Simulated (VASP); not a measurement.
Runs of VASP 6.6.1 on Ge. The structure is that of space group I4_1/amd (No. 141), or close to it. The cells are those of the table. 

```tsv
task	level	potentials or basis	cell	cutoff (eV)	gap on the mesh (eV)	pressure (GPa)	relaxed volume (Å³/atom)
single point	LDA	VASP PAW LDA potentials, release 64 (Ge_d)	a = 3.849 Å, angles 97.5, 97.5, 137.7°, 2 atoms	520	none	0.0	-
relaxation of cell and atoms	PBEsol	VASP PAW PBE potentials, release 64 (Ge_d)	relaxed from a = 3.900 Å, angles 97.4, 97.4, 138.0°, 2 atoms	600	none	0.0	18.32
single point	BLYP+D3(BJ)	VASP PAW PBE potentials, release 64 (Ge_d)	a = 3.932 Å, angles 97.6, 97.6, 137.4°, 2 atoms	520	none	0.1	-
single point	PBEsol	VASP PAW PBE potentials, release 64 (Ge_d)	a = 3.880 Å, angles 97.5, 97.5, 137.7°, 2 atoms	520	none	-0.1	-
relaxation of cell and atoms	BLYP+D3(BJ)	VASP PAW PBE potentials, release 64 (Ge_d)	relaxed from a = 3.900 Å, angles 97.4, 97.4, 138.0°, 2 atoms	600	none	0.0	(a)
```

Alike in all rows: no spin polarisation; k mesh 12 × 12 × 12; smearing methfessel-paxton 0.1 eV.

Q: Fill in the values left out.

A: (a) 19.20.

Caveats: the PAW data sets were made with another functional, which shifts forces and pressure a little (at least some runs).

A k mesh can miss the band edges, and the runs leave out spin-orbit coupling on Ge.

A gap of «none» marks levels without a gap at the run's occupations.

Wall times with 2 atoms in the input: PBEsol single point, 1.7 min; LDA single point, 1.7 min; BLYP+D3(BJ) single point, 2.2 min; PBEsol cell relaxation, 6.6 min; BLYP+D3(BJ) cell relaxation, 7.6 min. They ran on one MPI rank of Intel Xeon Platinum 8259CL (Skylake/Cascade Lake). Launch command: `mpirun -np 1 vasp_std > vasp.out`. Each time covers all that its run computed. The hosts were shared with other jobs.
